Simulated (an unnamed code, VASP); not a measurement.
# CuO, level by level in two programs

```
CELL_PARAMETERS angstrom
1.96406 -2.12444 0.00000
1.96406 2.12444 0.00000
0.00000 0.00000 5.08624
ATOMIC_POSITIONS crystal
Cu 0.50000 0.00000 0.00000
Cu 0.00000 0.50000 0.50000
O 0.50000 0.50000 0.25000
O 0.50000 0.50000 0.75000
```

Single points on this cell with VASP 6.6.1 and the unnamed code. Each row is one pair of runs. Alike in all rows: spin: off; k mesh: 9 × 9 × 5; smearing: fermi-dirac, width 0.05 eV.

```tsv
level	VASP's potentials, cutoff	unnamed code's potentials, cutoff	gap on the k mesh at the Fermi level (eV), VASP	gap on the k mesh at the Fermi level (eV), the unnamed code	pressure (GPa), VASP	pressure (GPa), the unnamed code
RPBE	VASP PAW PBE potentials, release 64 (Cu_sv_GW, O), 820 eV	unnamed-code PAW, 420 eV	none	none	13.1	13.9
r2SCAN	VASP PAW PBE potentials, release 64 (Cu, O), 520 eV	unnamed-code PAW, 500 eV	none	none	3.0	2.0
PBEsol	VASP PAW PBE potentials, release 64 (Cu_sv_GW, O), 820 eV	unnamed-code PAW, 420 eV	?	none	?	0.5
```

Problem. Fill in what VASP gave in row 3.

Solution. gap on the k mesh at the Fermi level (eV): none; pressure (GPa): -0.3.

VASP's potentials hold 34 valence electrons a cell and the unnamed code's 50 in some rows, so a difference there can come from the potentials and not from the codes.

A gap of «none» marks a metal or a gap that the smearing closes.

Wall times: RPBE single point in the unnamed code, 2 s on 2 threads. Between them, the runs used 1 to 2 threads of various Arm Neoverse and Intel Xeon processors. Each time covers all that its run computed. The hosts were shared, so the times are rough. The unnamed code was a development build.
